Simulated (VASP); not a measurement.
Write the native input for VASP 6.6.1 that does the following.

```
Task                   : relaxation of cell and atoms
Functional             : PBE
Potentials or basis    : VASP PAW PBE potentials, release 64 (Fe, C)
Cutoff                 : 600 eV
k mesh                 : 16 × 16 × 16
Occupations            : gaussian, width 0.1 eV
Spin                   : no spin polarisation
Dipole correction      : no
Further INCAR settings : ALGO = Normal; EDIFF = 1e-06; IBRION = 2; EDIFFG = -0.01; NSW = 100; ISIF = 3
```

The structure of FeC3 lies in POSCAR:

```
FeC3
1.0
    3.0792856682      0.0000000000      0.0000000000
    0.0000000000      3.0792856682      0.0000000000
    0.0000000000      0.0000000000      3.0792856682
Fe C
1 3
Direct
    0.0000000000      0.0000000000      0.0000000000
    0.0000000000      0.5000000000      0.5000000000
    0.5000000000      0.0000000000      0.5000000000
    0.5000000000      0.5000000000      0.0000000000
```

One way to write it, as run:

INCAR

```
SYSTEM = FeC3
  PREC = Accurate
  ENCUT = 600
  EDIFF = 1E-6
  ISMEAR = 0
  SIGMA = 0.1
  LREAL = .FALSE.
  LASPH = .TRUE.
  NELM = 60
  ALGO = Normal
  ISIF = 3
  LWAVE = .FALSE.
  LCHARG = .FALSE.
  GGA = PE
  IBRION = 2
  NSW = 100
  EDIFFG = -0.01
```

KPOINTS

```
Automatic mesh
0
G
  16 16 16
  0 0 0
```

Potentials or basis: VASP PAW PBE potentials, release 64 (Fe, C).

The run is started by

```bash
$ cat potpaw_PBE.64/Fe/POTCAR potpaw_PBE.64/C/POTCAR > POTCAR
$ mpirun -np 1 vasp_std > vasp.out
```

Results of the run:

* Relaxed volume: 7.33 Å³/atom
* Relaxed cell: a = 3.084 Å, b = 3.084 Å, c = 3.084 Å, α = 90.00°, β = 90.00°, γ = 90.00°
* Space group after relaxing (to 0.1 Å): Pm-3m (No. 221)
* Energy gained by relaxing: 0.1 meV/atom
* Ionic steps: 3
* Pressure after relaxing: 0.0 GPa
* Band gap on the k mesh: zero (bands 10 and 11 overlap by 0.99 eV)

Caveat: the run has no spin polarisation.

It took 74 s on 1 thread of Intel(R) Xeon(R) 6975P-C (Granite Rapids) (shared host), peak memory 0.23 GiB.
